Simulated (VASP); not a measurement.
# CdTe in VASP: single point with PBE

Aim: the single point of CdTe with PBE.

Program: VASP 6.6.1. These are calculated values, not measurements. Logs are shortened: lines on timing, memory, paths and dates and some standing lists are left out, and cuts for length are marked.

## Step 1: The cell of the first run

The cell holds a slab with vacuum, 6 atoms: a = 4.533 Å, b = 4.533 Å, c = 23.327 Å, α = 90.00°, β = 90.00°, γ = 120.00°.

## Step 2: Single point, PBE

The input, INCAR:

```
SYSTEM = CdTe
PREC = Accurate ; ENCUT = 400
EDIFF = 1E-6 ; ISMEAR = -1
SIGMA = 0.05 ; LREAL = .False.
LASPH = .True. ; NELM = 120
ALGO = Normal ; ISIF = 2
LWAVE = .False. ; LCHARG = .False.
LDIPOL = .True. ; IDIPOL = 3
DIPOL = 0.5 0.5 0.500 ; GGA = PE
NBANDS = 36 ; GGA_COMPAT = .False.
NELMDL = -8
```

The input, KPOINTS:

```
Automatic mesh
0
Gamma
  7 7 1
  0 0 0
```

The input, POSCAR:

```
CdTe
1.0
    4.5325544674      0.0000000000      0.0000000000
   -2.2662772337      3.9253073128      0.0000000000
    0.0000000000      0.0000000000     23.3268342574
Te Cd
3 3
Direct
    0.0000000000      0.0000000000      0.3215181245
    0.3333333333      0.6666666667      0.4801686805
    0.6666666667      0.3333333333      0.6388192365
    0.3333333333      0.6666666667      0.3611807635
    0.6666666667      0.3333333333      0.5198313195
    0.0000000000      0.0000000000      0.6784818755
```

Potentials or basis: VASP PAW PBE potentials, release 64 (Te, Cd).

On the command line:

```
cat potpaw_PBE.64/Te/POTCAR potpaw_PBE.64/Cd/POTCAR > POTCAR
mpirun -np 1 vasp_std > vasp.out
```

OUTCAR:

```text
SYSTEM = CdTe
   PREC = Accurate
   ENCUT = 400
   EDIFF = 1E-6
   ISMEAR = -1
   LREAL = .False.
   LASPH = .True.
   NELM = 120
   ISIF = 2
   GGA = PE
   NELMDL = -8

 ion  position               nearest neighbor table
   1  0.000  0.000  0.322-   4 2.78   4 2.78   4 2.78
   2  0.333  0.667  0.480-   4 2.78   5 2.78   5 2.78   5 2.78
   3  0.667  0.333  0.639-   5 2.78   6 2.78   6 2.78   6 2.78
   4  0.333  0.667  0.361-   2 2.78   1 2.78   1 2.78   1 2.78
   5  0.667  0.333  0.520-   3 2.78   2 2.78   2 2.78   2 2.78
   6  0.000  0.000  0.678-   3 2.78   3 2.78   3 2.78

  LATTYP: Found a hexagonal cell.
 ALAT       =     4.5325544674
 C/A-ratio  =     5.1465094187

  Lattice vectors:

 A1 = (   4.5325544674,   0.0000000000,   0.0000000000)
 A2 = (  -2.2662772337,   3.9253073128,   0.0000000000)
 A3 = (   0.0000000000,   0.0000000000,  23.3268342574)

Analysis of symmetry for initial positions (statically):
=====================================================================
 Subroutine PRICEL returns:
 Original cell was already a primitive cell.

 Routine SETGRP: Setting up the symmetry group for a
 hexagonal supercell.

 Subroutine GETGRP returns: Found  6 space group operations
 (whereof  6 operations were pure point group operations)
 out of a pool of 24 trial point group operations.

The static configuration has the point symmetry C_3v.

Analysis of symmetry for dynamics (positions and initial velocities):
=====================================================================
 Subroutine PRICEL returns:
 Original cell was already a primitive cell.

 Routine SETGRP: Setting up the symmetry group for a
 hexagonal supercell.

 Subroutine GETGRP returns: Found  6 space group operations
 (whereof  6 operations were pure point group operations)
 out of a pool of 24 trial point group operations.

The dynamic configuration has the point symmetry C_3v.

 Subroutine INISYM returns: Found  6 space group operations
 (whereof  6 operations are pure point group operations),
 and found     1 'primitive' translations

----------------------------------------------------------------------------------------

                                     Primitive cell

  volume of cell :     415.0233

[... 84 lines left out ...]
   NFREE  =      0    steps in history (QN), initial steepest desc. (CG)
   ISIF   =      2    stress and relaxation
   ISYM   =      2    0-nonsym 1-usesym 2-fastsym
   POTIM  = 0.5000    time-step for ionic-motion
   TEBEG  =    0.0;   TEEND  =   0.0 temperature during run
   PSTRESS=    0.0 pullay stress
   NELECT =      54.0000    total number of electrons
   NUPDOWN=      -1.0000    fix difference up-down
   EMIN   =  10.00;   EMAX   =-10.00  energy-range for DOS
   EFERMI =   0.00;   METHOD = LEGACY
   ISMEAR =    -1;   SIGMA  =   0.05  broadening in eV -4-tet -1-fermi 0-gaus
   EFERMI_NEDOS =   21; number of points for ismear=-14 and -15
   IALGO  =     38    algorithm
   IMIX   =      4    mixing-type and parameters
     AMIX     =   0.40;   BMIX     =  1.00
     AMIX_MAG =   1.60;   BMIX_MAG =  1.00
  volume/ion in A,a.u.               =      69.17       466.79
  Fermi-wavevector in a.u.,A,eV,Ry     =   0.829561  1.567644  9.363152  0.688172
  Thomas-Fermi vector in A             =   1.942130
   LORBIT       =      0    0 simple, 1 ext, 2 COOP (PROOUT), +10 PAW based schemes
   GGA     = PE    functional components
   LHFCALC =     F    Hartree Fock is set to
   AEXX    =    0.0000 exact exchange contribution
   IVDW    =     0    specifies the selected vdW correction
   LEPSILON=     F    determine dielectric tensor
   LRPA    =     F    only Hartree local field effects (RPA)
 non-spin polarized calculation
  energy-cutoff  :      400.00
  volume of cell :      415.02
 maximum number of plane-waves:      7577
 NGX is ok and might be reduce to    30

 dipolmoment           0.000000      0.000000      0.010653 electrons x Angstroem

 number of electron      54.0000033 magnetization

 dipolmoment           0.000000      0.000000     -0.302639 electrons x Angstroem

 Free energy of the ion-electron system (eV)
  ---------------------------------------------------
  ext. energy  EPLUGINS =         0.00000000
  ---------------------------------------------------
  free energy    TOTEN  =       -12.88563528 eV

  energy without entropy =      -12.85814775  energy(sigma->0) =      -12.87189152

 E-fermi :  -0.6639     XC(G=0):  -4.7330

 val. band max:       -0.6755306247   @ k =   0.0000   0.0000   0.0000
 cond. band min:      -0.6030418929   @ k =   0.4286   0.0000   0.0000
 fundamental gap:      0.0724887318
 Fermi energy:        -0.6639159214

 k-point     1 :       0.0000    0.0000    0.0000
  band No.  band energies     occupation
      1     -13.4192      2.00000
      2     -12.4409      2.00000
      3     -11.0879      2.00000
      4     -10.6142      2.00000
      5     -10.6142      2.00000
      6     -10.4158      2.00000
[... 301 lines left out ...]
     35       4.0420      0.00000
     36       4.4837      0.00000

------------------------ aborting loop because EDIFF is reached ----------------------------------------

 vacuum level on the upper side and lower side of the slab       (xc-potential included)        -1.771         1.260

  FORCE on cell =-STRESS in cart. coord.  units (eV):
  Direction    XX          YY          ZZ          XY          YZ          ZX
  --------------------------------------------------------------------------------------
  -------------------------------------------------------------------------------------
  Total        3.6766535      3.6766535      4.6384148     -0.0000000      0.0000000     -0.0000000
  in kB       14.1935418     14.1935418     17.9063746     -0.0000000      0.0000000     -0.0000000
  external PRESSURE =      15.4311528 kB  Pullay stress =       0.0000000 kB

 VOLUME and BASIS-vectors are now :
 -----------------------------------------------------------------------------
  energy-cutoff  :      400.00
  volume of cell :      415.02
      direct lattice vectors                 reciprocal lattice vectors
     4.532554467  0.000000000  0.000000000     0.220626141  0.127378562  0.000000000
    -2.266277234  3.925307313  0.000000000     0.000000000  0.254757124  0.000000000
     0.000000000  0.000000000 23.326834257     0.000000000  0.000000000  0.042869083

 POSITION                                       TOTAL-FORCE (eV/Angst)
 -----------------------------------------------------------------------------------
      0.00000      0.00000      7.50000         0.000000     -0.000000     -0.269687
     -0.00000      2.61687     11.20082         0.000000     -0.000000      0.588254
      2.26628      1.30844     14.90163        -0.000000      0.000000      0.855899
     -0.00000      2.61687      8.42520         0.000000      0.000000     -0.562467
      2.26628      1.30844     12.12602        -0.000000      0.000000     -0.580221
      0.00000      0.00000     15.82683         0.000000      0.000000     -0.031778
 -----------------------------------------------------------------------------------
    total drift:                               -0.000001      0.000001      0.001520

  FREE ENERGIE OF THE ION-ELECTRON SYSTEM (eV)
  ---------------------------------------------------
  free  energy   TOTEN  =       -12.8856352841 eV

  energy  without entropy=      -12.8581477474  energy(sigma->0) =      -12.87189152

 vacuum level on the upper side and lower side of the slab         1.820         4.921
```

OSZICAR:

```text
N       E                     dE             d eps       ncg     rms          rms(c)
DAV:   1     0.341176343720E+03    0.34118E+03   -0.18817E+04   576   0.967E+02
DAV:   2     0.917003448835E+01   -0.33201E+03   -0.32332E+03   680   0.256E+02
DAV:   3    -0.139039629289E+02   -0.23074E+02   -0.22969E+02   684   0.717E+01
[... 26 lines left out ...]
DAV:  30    -0.128856156024E+02   -0.41169E-05   -0.17938E-05   564   0.143E-02    0.615E-03
DAV:  31    -0.128856233213E+02   -0.77189E-05   -0.11092E-06   484   0.366E-03    0.643E-03
DAV:  32    -0.128856287797E+02   -0.54584E-05   -0.16774E-06   488   0.315E-03    0.722E-03
DAV:  33    -0.128856360584E+02   -0.72787E-05   -0.22639E-05   472   0.124E-02    0.875E-03
DAV:  34    -0.128856352841E+02    0.77434E-06   -0.22747E-06   504   0.530E-03
   1 F= -.12885635E+02 E0= -.12871892E+02  d E =-.274875E-01
```

stdout:

```text
POSCAR found type information on POSCAR TeCd
 POSCAR found :  2 types and       6 ions
 scaLAPACK will be used
 LDA part: xc-table for (Slater+PW92), standard interpolation
 POSCAR, INCAR and KPOINTS ok, starting setup
 FFT: planning ... GRIDC
 FFT: planning ... GRID_SOFT
 FFT: planning ... GRID
 WAVECAR not read
 entering main loop
```

Wall time 6.4 min (1 thread of Intel Xeon (Emerald Rapids), shared host); peak memory 0.37 GiB.

Results:

```
Free energy            : -12.8856 eV
Largest force          : 0.856 eV/Å
Band gap on the k mesh : zero (bands 27 and 28 overlap by 0.11 eV)
```

Forces in eV/Å, atoms in the order of the input:
```
Te   0.000  0.000 -0.270
Te   0.000  0.000  0.588
Te   0.000  0.000  0.856
Cd   0.000  0.000 -0.562
Cd   0.000  0.000 -0.580
Cd   0.000  0.000 -0.032
```

Levels at points of the mesh, in eV from the Fermi level:
| k point | band 24 | band 25 | band 26 | band 27 | band 28 | band 29 | band 30 | band 31 |
| --- | --- | --- | --- | --- | --- | --- | --- | --- |
| (0.00, 0.00, 0.00) | -1.07 | -1.07 | -0.01 | 0.17 | 0.17 | 0.94 | 1.51 | 2.13 |

Caveat: spin-orbit coupling is left out, which moves the levels of the heavy elements.

The gap in the log of VASP goes by the Fermi energy; the results here count the filled bands.